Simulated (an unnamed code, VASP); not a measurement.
## Two plane-wave programs on SnO2

```xyz
6
Lattice="4.7586 0.0000 0.0000 0.0000 4.7586 0.0000 0.0000 0.0000 3.2001" Properties=species:S:1:pos:R:3 pbc="T T T"
Sn    0.0000    0.0000    0.0000
Sn    2.3793    2.3793    1.6000
O     1.4557    1.4557    0.0000
O     3.3029    3.3029    0.0000
O     0.9236    3.8349    1.6000
O     3.8349    0.9236    1.6000
```

Alike in both runs: functional r2SCAN; k mesh 6 × 6 × 8; occupations gaussian, width 0.02 eV; no spin polarisation.

The unnamed code relaxed the structure, and its values are those at the end. VASP's run is a single point on that final structure, the one shown.

```csv
,VASP,unnamed code
version,VASP 6.6.1,unnamed code
potentials or method,"VASP PAW PBE potentials, release 64 (Sn_d, O)","scalar-relativistic, plane waves, PAW"
plane-wave cutoff (eV),660,500
valence electrons in the cell,52,52
```

```tsv
	VASP	unnamed code	unnamed code less VASP
gap on the k mesh at the Fermi level (eV)	1.81	1.79	-0.013
least direct gap on the mesh (eV)	1.81	1.79	-0.013
pressure (GPa)	1.0	0.0	-1.04
rms of the force components (eV/Å)	0.014	0.000	-0.0140
```

VASP's potentials were made for PBE, not for r2SCAN.

Time and hardware:

|  | unnamed code | VASP |
| --- | --- | --- |
| wall time | 26 s | not given |
| run on | 2 threads | 1 core |
| processor | AMD EPYC 7R13 (Zen 3) | virtual AMD Turin |
| launch command | `dft run input.yaml --threads 2 --pin off --max-ram 20480MiB --backend cpu --events-out ev --progress --plain --runs-dir out` | `mpirun -np 1 vasp_std > vasp.out` |

Each time is that of a single run on a shared host, so it is rough. The unnamed code's time covers its whole relaxation, of 6 steps. The unnamed code was a development build.
